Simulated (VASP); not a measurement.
ZnS, 2 atoms in the cell. Symmetry: Imm2, No. 44, orthorhombic system. The conventional cell has a = 3.712 Å, b = 3.908 Å, c = 5.388 Å, α = 90.00°, β = 90.00°, γ = 90.00°. Within 3.1 Å of Zn (site symmetry mm2) lie 4 S at 2.32 to 2.35 Å. Within 3.1 Å of S (site symmetry mm2) lie 4 Zn at 2.32 to 2.35 Å.  This cell differs from its parent crystal: shear xy strain +5.1%.

```yaml
Program: VASP 6.6.1
Task: single point
Functional: HSE06
Potentials_or_basis: VASP PAW PBE potentials, release 64 (Zn, S)
Cutoff: 520 eV
k_mesh: 6 × 6 × 6
Occupations: gaussian, width 0.01 eV
Spin: no spin polarisation
Dipole_correction: no
Grid_for_exact_exchange_PRECFOCK: Normal
Further_INCAR_settings: ALGO = Normal; EDIFF = 1e-07; NBANDS = 16
Share_of_exact_exchange: 0.25
Screening_parameter: 0.2079 1/Å
```

Potentials or basis: VASP PAW PBE potentials, release 64 (Zn, S).

Launch:

```console
$ cat potpaw_PBE.64/Zn/POTCAR potpaw_PBE.64/S/POTCAR > POTCAR
$ cp INCAR.step1 INCAR
$ mpirun -np 2 vasp_std > vasp.out
$ cp INCAR.step2 INCAR
$ mpirun -np 2 vasp_std > vasp.out
```

Hardware: 2 MPI ranks on Intel(R) Xeon(R) Platinum 8375C CPU @ 2.90GHz (Ice Lake), on a shared host.

Question: Estimate the wall time of this run.

Answer: Run time: 65 min on 2 MPI ranks on Intel(R) Xeon(R) Platinum 8375C CPU @ 2.90GHz (Ice Lake) (shared host), peak memory 0.29 GiB a rank. Counts: k points 46.
